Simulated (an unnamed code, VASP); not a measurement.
One calculation of Zn2Ga2O3, two programs

```xyz
7
Lattice="3.0320 0.0000 0.0000 -1.5160 2.6258 0.0000 0.0000 0.0000 13.3072" Properties=species:S:1:pos:R:3 pbc="T T T"
Zn    0.0000    0.0000    8.4907
Zn    1.5160    0.8753   10.7411
Ga    0.0000    0.0000    4.2568
Ga    1.5160    0.8753    1.1728
O     0.0000    0.0000    2.4300
O     1.5160    0.8753    4.9460
O     0.0000    1.7505    0.3656
```

Alike in both runs: functional PBE; k mesh 4 × 4 × 1; occupations gaussian, width 0.15 eV; no spin polarisation.

The unnamed code relaxed the structure, and its values are those at the end. VASP's run is a single point on that final structure, the one shown.

```csv
,VASP,unnamed code
version,VASP 6.6.1,unnamed code
potentials or method,"VASP PAW PBE potentials, release 64 (Zn, Ga_d, O)","scalar-relativistic, plane waves, PAW"
plane-wave cutoff (eV),520,420
valence electrons in the cell,68,68
```

VASP gave:

- gap on the k mesh at the Fermi level (eV): none
- pressure (GPa): 0.5
- rms of the force components (eV/Å): 0.020

Problem. Estimate the unnamed code's values.

Solution. gap on the k mesh at the Fermi level (eV): none; pressure (GPa): 0.1; rms of the force components (eV/Å): 0.010.

A gap of «none» marks a metal or a gap that the smearing closes.

The k mesh is coarse, so the values compare programs but aren't converged.

Cost of the runs:

|  | unnamed code | VASP |
| --- | --- | --- |
| wall time | 50 s | not given |
| run on | 1 thread | 1 core |
| processor | Intel Xeon at 2.7 GHz | Intel Xeon 6975P-C (Granite Rapids) |
| launch command | `dft run input.yaml --threads 1 --pin off --max-ram 2560MiB --backend cpu --events-out ev --progress --plain --runs-dir out` | `mpirun -np 1 vasp_std > vasp.out` |

Each run was timed once on a shared host, so it is rough. The unnamed code's time covers its whole relaxation, of 14 steps. The unnamed code was a development build. These times show the scale of the cost.
